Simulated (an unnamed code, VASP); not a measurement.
## Two plane-wave programs on BN

Contents of POSCAR:

```
BN
1.0
   -0.0270722063      1.8048137558      1.8048137558
    1.8048137558     -0.0270722063      1.8048137558
    1.7777415495      1.7777415495      0.0000000000
B N
1 1
Direct
    0.0000000000      0.0000000000      0.0000000000
    0.7500000000      0.7500000000      0.7500000000
```

INCAR.step1

```
SYSTEM = BN
PREC = Accurate ; ENCUT = 1460
ISMEAR = 0 ; SIGMA = 0.05
LREAL = .FALSE. ; LASPH = .TRUE.
NELM = 120 ; NBANDS = 11
GGA = PE ; ALGO = Normal
EDIFF = 1E-5 ; LWAVE = .TRUE.
LCHARG = .FALSE. ; GGA_COMPAT = .FALSE.
```

File INCAR.step2:

```
SYSTEM = BN
PREC = Accurate ; ENCUT = 1460
EDIFF = 1E-6 ; ISMEAR = 0
SIGMA = 0.05 ; LREAL = .FALSE.
LASPH = .TRUE. ; NELM = 120
ALGO = Normal ; ISIF = 2
LWAVE = .FALSE. ; LCHARG = .TRUE.
METAGGA = R2SCAN ; LMIXTAU = .TRUE.
LELF = .TRUE. ; LVHAR = .TRUE.
NBANDS = 11 ; ISTART = 1
GGA_COMPAT = .FALSE.
```

KPOINTS

```
Automatic mesh
0
G
  12 12 12
  0 0 0
```

Input for the unnamed code:

```yaml
crystal:
  lattice:
    - [-0.0270722063, 1.8048137558, 1.8048137558]
    - [1.8048137558, -0.0270722063, 1.8048137558]
    - [1.7777415495, 1.7777415495, 0.0]
  atoms:
    - { symbol: B, position: [0.0, 0.0, 0.0] }
    - { symbol: "N", position: [0.75, 0.75, 0.75] }
basis:
  ecutwfc: 500
kpoints:
  mp_grid: { grid: [12, 12, 12] }
hamiltonian:
  xc: r2scan
scf:
  occupations: { method: gaussian, width: 0.05 }
output:
  forces: true
  stress: true
  eigenvalues: true
```

Change from the starting cell: strain -0.0300 x Voigt [0, 0, 0, 0, 0, 1], atoms carried along.

Alike in both runs: task single point; functional r2SCAN; k mesh 12 × 12 × 12; occupations gaussian, width 0.05 eV; no spin polarisation.

|  | VASP | unnamed code |
| --- | --- | --- |
| version | VASP 6.6.1 | unnamed code |
| potentials or method | VASP PAW PBE potentials, release 64 (B_h, N_h) | scalar-relativistic, plane waves, PAW |
| plane-wave cutoff (eV) | 1460 | 500 |
| valence electrons in the cell | 8 | 8 |

```csv
,VASP,unnamed code,unnamed code less VASP
gap on the k mesh at the Fermi level (eV),4.88,4.88,+0.005
least direct gap on the mesh (eV),9.10,9.12,+0.017
pressure (GPa),0.0,0.5,+0.46
"traceless stress, the component that is largest in VASP (GPa)",14.07,14.05,-0.021
rms of the force components (eV/Å),0.014,0.014,-0.0004
```

VASP's potentials were made for PBE, not for r2SCAN. Atom by atom the forces differ by 0.000 eV/Å (rms over components). The functional is the same, so the differences come from potentials, cutoffs and numerics.

Cost of the runs:

- unnamed code: 2.6 s of wall time on 1 thread of an Intel Xeon 6975P-C (Granite Rapids), started by `dft run input.yaml --threads 1 --pin off --max-ram 2560MiB --backend cpu --events-out ev --progress --plain --runs-dir out`.

Each time is that of a single run on a shared host, so it is rough. A time includes anything else that the run computed. The unnamed code was a development build.
